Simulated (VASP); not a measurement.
# CF4 in VASP: notebook

The runs below take CF4 through single point, relaxation of the atoms, with LDA.

Program: VASP 6.6.1. These are calculated values, not measurements. Logs are shortened: lines on timing, memory, paths and dates and some standing lists are left out, and cuts for length are marked.

## (1) The cell of the first run

The cell holds an amorphous packing of atoms, 40 atoms: a = 8.996 Å, b = 8.996 Å, c = 8.996 Å, α = 90.00°, β = 90.00°, γ = 90.00°.

## (2) Single point, LDA

INCAR

```
SYSTEM = CF4
PREC = Accurate
ENCUT = 520
EDIFF = 1E-6
ISMEAR = -1
SIGMA = 0.05
LREAL = Auto
LASPH = .TRUE.
NELM = 100
ALGO = Normal
ISIF = 2
LWAVE = .FALSE.
LCHARG = .FALSE.
GGA = CA
NBANDS = 154
```

KPOINTS

```
Automatic mesh
0
G
  1 1 1
  0 0 0
```

POSCAR

```
CF4
1.0
    8.9958830000      0.0000000000      0.0000000000
    0.0000000000      8.9958830000      0.0000000000
    0.0000000000      0.0000000000      8.9958830000
C F
8 32
Direct
    0.2809840902      0.1318603188      0.5251958035
    0.3061066935      0.5699496092      0.8907296816
    0.8519786218      0.5596893601      0.8949983009
   -0.0575596637      0.6900267600      0.4275066717
    0.6909938691      0.3435793907      0.2895880260
    0.4973163835      0.8310245920      0.2503700860
    0.2014699391      0.0914640619      0.9313704947
    0.6744418530      0.9745569168      0.6869698061
    0.3535061539      0.2238801905      0.6149035064
    0.3169449847     -0.0130837629      0.5435708757
    0.1344948573      0.1405643004      0.5343888977
    0.3155776926      0.1636415236      0.3834087215
    0.1932773025      0.6227515409      0.9628737946
    0.3891002140      0.4932589719      0.9802150606
    0.2656993205      0.4763957023      0.7828247655
    0.3745935780      0.6829902079      0.8252108214
    0.9015123918      0.6700620717      0.9714888466
    0.9385070926      0.4456371876      0.9089268947
    0.7206074156      0.5210161137      0.9344941458
    0.8481768827      0.5940050576      0.7510546769
   -0.0047021510      0.7533557295      0.5539645191
    0.0459988197      0.6342901525      0.3456914680
   -0.1540704787      0.5806433899      0.4704374212
   -0.1353841530      0.7925403209      0.3599757800
    0.6196612384      0.4616778586      0.3340305782
    0.7646497848      0.2879984099      0.4124775745
    0.6035316378      0.2349296895      0.2371418125
    0.7915620957      0.3842202038      0.1889086374
    0.5250290605      0.7277773622      0.1444994338
    0.5775308549      0.8051349712      0.3638219839
    0.5271744864      0.9599835836      0.1910985281
    0.3483927036      0.8280899162      0.2773046292
    0.2882651986      0.1859850778      1.0089615439
    0.1222003443      0.0129170199      1.0320943480
    0.1113287045      0.1681213506      0.8473765166
    0.2817066429      0.0041574574      0.8492218051
    0.6873477567      1.1078178762      0.7427508784
    0.5599672650      0.9087379193      0.7375707310
    0.6633812378      1.0015692734      0.5472392204
    0.7924958562      0.8936754735      0.7154828492
```

Potentials or basis: VASP PAW LDA potentials, release 64 (C, F).

Run with:

```bash
$ cat potpaw_LDA.64/C/POTCAR potpaw_LDA.64/F/POTCAR > POTCAR
$ mpirun -np 1 vasp_gam > vasp.out
```

OUTCAR:

```text
SYSTEM = CF4
   PREC = Accurate
   ENCUT = 520
   EDIFF = 1E-6
   ISMEAR = -1
   LREAL = Auto
   LASPH = .TRUE.
   NELM = 100
   ISIF = 2
   GGA = CA

 ion  position               nearest neighbor table
   1  0.281  0.132  0.525-  11 1.32   9 1.33  12 1.34  10 1.35
   2  0.306  0.570  0.891-  13 1.30  14 1.30  16 1.33  15 1.34
   3  0.852  0.560  0.895-  19 1.28  17 1.29  18 1.29  20 1.33
   4  0.942  0.690  0.428-  22 1.29  24 1.31  21 1.36  23 1.37
   5  0.691  0.344  0.290-  25 1.30  28 1.33  27 1.34  26 1.38
   6  0.497  0.831  0.250-  30 1.27  31 1.30  29 1.35  32 1.36
   7  0.201  0.091  0.931-  36 1.30  35 1.31  33 1.35  34 1.35
   8  0.674  0.975  0.687-  38 1.27  39 1.28  37 1.30  40 1.31
   9  0.354  0.224  0.615-   1 1.33
  10  0.317  0.987  0.544-   1 1.35
  11  0.134  0.141  0.534-   1 1.32
  12  0.316  0.164  0.383-   1 1.34
  13  0.193  0.623  0.963-   2 1.30
  14  0.389  0.493  0.980-   2 1.30
[... 24 lines left out ...]
  39  0.663  0.002  0.547-   8 1.28
  40  0.792  0.894  0.715-   8 1.31

  LATTYP: Found a simple cubic cell.
 ALAT       =     8.9958830000

  Lattice vectors:

 A1 = (   8.9958830000,   0.0000000000,   0.0000000000)
 A2 = (   0.0000000000,   8.9958830000,   0.0000000000)
 A3 = (   0.0000000000,   0.0000000000,   8.9958830000)

Analysis of symmetry for initial positions (statically):
=====================================================================
 Subroutine PRICEL returns:
 Original cell was already a primitive cell.

 Routine SETGRP: Setting up the symmetry group for a
 simple cubic supercell.

 Subroutine GETGRP returns: Found  1 space group operations
 (whereof  1 operations were pure point group operations)
 out of a pool of 48 trial point group operations.

The static configuration has the point symmetry C_1 .

Analysis of symmetry for dynamics (positions and initial velocities):
=====================================================================
 Subroutine PRICEL returns:
 Original cell was already a primitive cell.

 Routine SETGRP: Setting up the symmetry group for a
 simple cubic supercell.

 Subroutine GETGRP returns: Found  1 space group operations
 (whereof  1 operations were pure point group operations)
 out of a pool of 48 trial point group operations.

The dynamic configuration has the point symmetry C_1 .

 Subroutine INISYM returns: Found  1 space group operations
 (whereof  1 operations are pure point group operations),
 and found     1 'primitive' translations

[... 149 lines left out ...]
   NSW    =      0    number of steps for IOM
   IBRION =     -1    ionic relax: 0-MD 1-quasi-New 2-CG
   NFREE  =      0    steps in history (QN), initial steepest desc. (CG)
   ISIF   =      2    stress and relaxation
   ISYM   =      2    0-nonsym 1-usesym 2-fastsym
   POTIM  = 0.5000    time-step for ionic-motion
   TEBEG  =    0.0;   TEEND  =   0.0 temperature during run
   PSTRESS=    0.0 pullay stress
   NELECT =     256.0000    total number of electrons
   NUPDOWN=      -1.0000    fix difference up-down
   EMIN   =  10.00;   EMAX   =-10.00  energy-range for DOS
   EFERMI =   0.00;   METHOD = LEGACY
   ISMEAR =    -1;   SIGMA  =   0.05  broadening in eV -4-tet -1-fermi 0-gaus
   EFERMI_NEDOS =   21; number of points for ismear=-14 and -15
   IALGO  =     38    algorithm
   IMIX   =      4    mixing-type and parameters
     AMIX     =   0.40;   BMIX     =  1.00
     AMIX_MAG =   1.60;   BMIX_MAG =  1.00
  volume/ion in A,a.u.               =      18.20       122.82
  Fermi-wavevector in a.u.,A,eV,Ry     =   1.155521  2.183617 18.166878  1.335228
  Thomas-Fermi vector in A             =   2.292148
   LORBIT       =      0    0 simple, 1 ext, 2 COOP (PROOUT), +10 PAW based schemes
   GGA     = CA    functional components
   LHFCALC =     F    Hartree Fock is set to
   AEXX    =    0.0000 exact exchange contribution
   IVDW    =     0    specifies the selected vdW correction
   LEPSILON=     F    determine dielectric tensor
   LRPA    =     F    only Hartree local field effects (RPA)
 non-spin polarized calculation
  energy-cutoff  :      520.00
  volume of cell :      728.00
 maximum number of plane-waves:      9775
 NGX is ok and might be reduce to    70
   NGX = 33   NGY = 33   NGZ = 33

 number of electron     256.0000006 magnetization

 Free energy of the ion-electron system (eV)
  ---------------------------------------------------
  ext. energy  EPLUGINS =         0.00000000
  ---------------------------------------------------
  free energy    TOTEN  =      -226.10583886 eV

  energy without entropy =     -226.10583886  energy(sigma->0) =     -226.10583886

 E-fermi :  -5.0737     XC(G=0):  -6.9493

 val. band max:       -6.3456710907   @ k =   0.0000   0.0000   0.0000
 cond. band min:       2.2359905516   @ k =   0.0000   0.0000   0.0000
 fundamental gap:      8.5816616423
 Fermi energy:        -5.0737288716

 k-point     1 :       0.0000    0.0000    0.0000
  band No.  band energies     occupation
      1     -31.6639      2.00000
      2     -31.5074      2.00000
      3     -31.3089      2.00000
      4     -31.2800      2.00000
      5     -31.1438      2.00000
      6     -31.0907      2.00000
[... 132 lines left out ...]
    139       5.4299      0.00000
    140       5.4894      0.00000
 [bands above 140 left out]

------------------------ aborting loop because EDIFF is reached ----------------------------------------

  FORCE on cell =-STRESS in cart. coord.  units (eV):
  Direction    XX          YY          ZZ          XY          YZ          ZX
  --------------------------------------------------------------------------------------
  -------------------------------------------------------------------------------------
  Total        8.9903382      4.0980342      7.3033835     -3.2516143     -0.7918289     -0.8530851
  in kB       19.7858730      9.0189249     16.0732351     -7.1561299     -1.7426515     -1.8774636
  external PRESSURE =      14.9593443 kB  Pullay stress =       0.0000000 kB

 VOLUME and BASIS-vectors are now :
 -----------------------------------------------------------------------------
  energy-cutoff  :      520.00
  volume of cell :      728.00
      direct lattice vectors                 reciprocal lattice vectors
     8.995883000  0.000000000  0.000000000     0.111161962  0.000000000  0.000000000
     0.000000000  8.995883000  0.000000000     0.000000000  0.111161962  0.000000000
     0.000000000  0.000000000  8.995883000     0.000000000  0.000000000  0.111161962

 POSITION                                       TOTAL-FORCE (eV/Angst)
 -----------------------------------------------------------------------------------
      2.52770      1.18620      4.72460        -0.091955     -1.094334     -1.817287
      2.75370      5.12720      8.01290         0.131929     -0.289495     -1.539725
      7.66430      5.03490      8.05130         0.272941     -0.301491     -1.917209
      8.47808      6.20740      3.84580        -1.626192     -0.130805      2.642798
      6.21610      3.09080      2.60510         1.409137     -1.190946      1.302377
      4.47380      7.47580      2.25230        -2.027885     -0.553404     -2.575107
[... 32 lines left out ...]
      5.96770      0.01412      4.92290        -0.283913     -0.612361     -3.206086
      7.12920      8.03940      6.43640         0.936606     -0.468464      0.229539
 -----------------------------------------------------------------------------------
    total drift:                               -0.006193      0.007100     -0.012108

  FREE ENERGIE OF THE ION-ELECTRON SYSTEM (eV)
  ---------------------------------------------------
  free  energy   TOTEN  =      -226.1058388575 eV

  energy  without entropy=     -226.1058388574  energy(sigma->0) =     -226.10583886
```

OSZICAR:

```text
N       E                     dE             d eps       ncg     rms          rms(c)
DAV:   1     0.249736612995E+04    0.24974E+04   -0.16229E+05   348   0.161E+03
DAV:   2    -0.478804359553E+02   -0.25452E+04   -0.24780E+04   382   0.406E+02
DAV:   3    -0.236421164242E+03   -0.18854E+03   -0.18787E+03   336   0.120E+02
DAV:   4    -0.239749719570E+03   -0.33286E+01   -0.33225E+01   376   0.173E+01
DAV:   5    -0.239831801983E+03   -0.82082E-01   -0.82021E-01   360   0.253E+00    0.274E+01
DAV:   6    -0.226626982156E+03    0.13205E+02   -0.57274E+01   360   0.213E+01    0.125E+01
DAV:   7    -0.226298527037E+03    0.32846E+00   -0.38595E+00   352   0.589E+00    0.615E+00
DAV:   8    -0.226108675476E+03    0.18985E+00   -0.27007E-01   368   0.194E+00    0.124E+00
DAV:   9    -0.226105476557E+03    0.31989E-02   -0.51042E-02   360   0.817E-01    0.301E-01
DAV:  10    -0.226105717183E+03   -0.24063E-03   -0.68485E-03   360   0.308E-01    0.129E-01
DAV:  11    -0.226105713881E+03    0.33015E-05   -0.74798E-04   360   0.131E-01    0.535E-02
DAV:  12    -0.226105795254E+03   -0.81373E-04   -0.18855E-04   344   0.566E-02    0.201E-02
DAV:  13    -0.226105820165E+03   -0.24911E-04   -0.61122E-05   376   0.465E-02    0.128E-02
DAV:  14    -0.226105835489E+03   -0.15324E-04   -0.20903E-05   344   0.292E-02    0.807E-03
DAV:  15    -0.226105837943E+03   -0.24543E-05   -0.12796E-05   352   0.163E-02    0.631E-03
DAV:  16    -0.226105838857E+03   -0.91426E-06   -0.21879E-06   248   0.983E-03
   1 F= -.22610584E+03 E0= -.22610584E+03  d E =-.563711E-10
```

stdout:

```text
POSCAR found type information on POSCAR C F
 POSCAR found :  2 types and      40 ions
 scaLAPACK will be used
 LDA part: xc-table for (Slater(with rela. corr.)+CA(PZ))
 , standard interpolation
 POSCAR, INCAR and KPOINTS ok, starting setup
 FFT: planning ... GRIDC
 FFT: planning ... GRID_SOFT
 FFT: planning ... GRID
 WAVECAR not read
 entering main loop
```

It took 4.3 min on 1 thread of AMD EPYC 7R43 (Zen 3), shared host; peak memory 0.44 GiB.

Results:

| Item | Value |
| --- | --- |
| Free energy | -226.1058 eV |
| Pressure | 1.5 GPa |
| Largest force | 3.324 eV/Å |
| Band gap on the k mesh | 8.58 eV |

Forces in eV/Å, atoms in the order of the input:
```
C   -0.092 -1.094 -1.817
C    0.132 -0.289 -1.540
C    0.273 -0.301 -1.917
C   -1.626 -0.131  2.643
C    1.409 -1.191  1.302
C   -2.028 -0.553 -2.575
C   -0.296  0.557  2.000
C    1.331  1.069  0.055
F   -0.519 -0.704 -0.028
F    0.306  0.904  0.705
F    0.003  0.500  0.817
F    0.354  0.363  0.262
F   -1.368  0.367  0.655
F    1.296 -0.183  1.013
F   -0.651 -0.093 -0.295
F    0.686  0.197  0.204
F    0.449  1.574  1.070
F    1.603 -1.629  0.470
F   -2.487 -0.213  0.977
F    0.017  0.526 -0.455
F    0.368 -0.587 -0.894
F    0.818 -0.181 -0.536
F    0.833  0.496 -0.477
F   -0.107  0.484 -0.922
F   -0.976  0.226 -0.191
F   -0.604  0.272 -1.243
F    0.322  1.026  0.160
F   -0.229 -0.356  0.001
F   -0.072 -0.154  0.336
F    0.559 -0.412  1.769
F    0.386  1.187 -0.100
F    0.966 -0.235  0.413
F   -0.094 -0.361 -0.409
F    0.358  0.121 -0.639
F   -0.643  0.471 -0.481
F    0.676 -0.768 -0.395
F    0.358  1.508  2.039
F   -2.366 -1.331  1.001
F   -0.284 -0.612 -3.206
F    0.937 -0.468  0.230
```

Caveat: the k points lie up to 0.70 Å⁻¹ apart.

(Part 1 of 2 ends here.)
